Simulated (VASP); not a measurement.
Runs of VASP 6.6.1 on CaO. The structure is that of space group Fm-3m (No. 225), or close to it. The cells are those of the table. 

| task | potentials or basis | cell | cutoff (eV) | second run | gap on the mesh (eV) | pressure (GPa) |
| --- | --- | --- | --- | --- | --- | --- |
| single point | VASP PAW PBE potentials, release 64 (Ca_sv, O) | a = 3.309 Å, angles 60.0, 60.0, 90.0°, 2 atoms | 520 | - | 4.15 | 11.5 |
| single point | VASP PAW PBE potentials, release 64 (Ca_sv, O_h) | a = 3.372 Å, angles 60.0, 60.0, 90.0°, 2 atoms | 910 | hard_potentials | 4.19 | (a) |
| single point | VASP PAW PBE potentials, release 64 (Ca_sv, O) | a = 3.372 Å, angles 60.0, 60.0, 90.0°, 2 atoms | 520 | - | (c) | (b) |
| single point | VASP PAW PBE potentials, release 64 (Ca_sv, O) | a = 3.355 Å, angles 60.0, 60.0, 90.0°, 2 atoms | 520 | - | 4.17 | 5.2 |

Alike in all rows: level r2SCAN; no spin polarisation; k mesh 8 × 8 × 8; smearing gaussian 0.01 eV.

Problem. Fill in the values left out.

Solution. (a) 3.0; (b) 3.1; (c) 4.18.

Caveats: the PAW data sets were made with another functional, which shifts forces and pressure a little; the cutoff is under 1.25 times the usual one of these potentials, so pressure, stress and relaxed cells hold a basis-set (Pulay) error (some runs).

A k mesh can miss the band edges.

Time and hardware: 4 timed runs behind this (r2SCAN single point; inputs of 2 atoms) took 48 to 77 s of wall time each, on one MPI rank of Intel Xeon 6975P-C (Granite Rapids) or Intel Xeon Platinum 8259CL (Skylake/Cascade Lake). Launch command: `mpirun -np 1 vasp_std > vasp.out`. The hosts were shared with other jobs, which can slow a run.
